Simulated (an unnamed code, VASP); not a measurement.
## Ga2PdS2: VASP beside the unnamed code

```
Ga Pd S
1.0
     4.23398    0.00000    0.00000
     0.00000    3.49741    3.67414
     0.00000   -3.49741    3.67414
Ga Pd S
2 1 2
Direct
  0.00000 0.50638 0.89787
  0.00000 0.89787 0.50638
  0.00000 0.39421 0.39421
  0.50000 0.62855 0.62855
  0.00000 0.05897 0.05897
```

Alike in both runs: task single point; functional PBE; k mesh 4 × 4 × 4; occupations gaussian, width 0.1 eV; no spin polarisation.

```csv
,VASP,unnamed code
version,VASP 6.6.1,unnamed code
potentials or method,"VASP PAW PBE potentials, release 64 (Ga_d, Pd, S)","scalar-relativistic, plane waves, PAW"
plane-wave cutoff (eV),500,420
valence electrons in the cell,48,56
```

The unnamed code gave:

```
gap on the k mesh at the Fermi level (eV)                     : none
pressure (GPa)                                                : 0.4
traceless stress, the component that is largest in VASP (GPa) : 3.73
rms of the force components (eV/Å)                            : 0.285
```

Task: Which values does VASP return?

Result: gap on the k mesh at the Fermi level (eV): none; pressure (GPa): 0.5; traceless stress, the component that is largest in VASP (GPa): 3.79; rms of the force components (eV/Å): 0.286.

Atom by atom the forces differ by 0.004 eV/Å (rms over components). A gap of «none» marks a metal or a gap that the smearing closes. The functional is the same, so the differences come from potentials, cutoffs and numerics. VASP's potentials hold 48 valence electrons a cell and the unnamed code's 56, so a difference there can come from the potentials and not from the codes.

The k mesh is coarse, so the values compare programs but aren't converged.

Time and hardware:

|  | VASP | unnamed code |
| --- | --- | --- |
| wall time | not given | 12 s |
| run on | 1 core | 1 thread |
| processor | Intel Xeon 8481C | Arm Neoverse N1 |
| launch command | `mpirun -np 1 vasp_std > vasp.out` | `dft run input.yaml --threads 1 --pin off --max-ram 2560MiB --backend cpu --events-out ev --progress --plain --runs-dir out` |

Each run was timed once on a host shared with other jobs, which can slow it. A run may also have computed things that aren't shown. The unnamed code was a development build. These times show the scale of the cost.
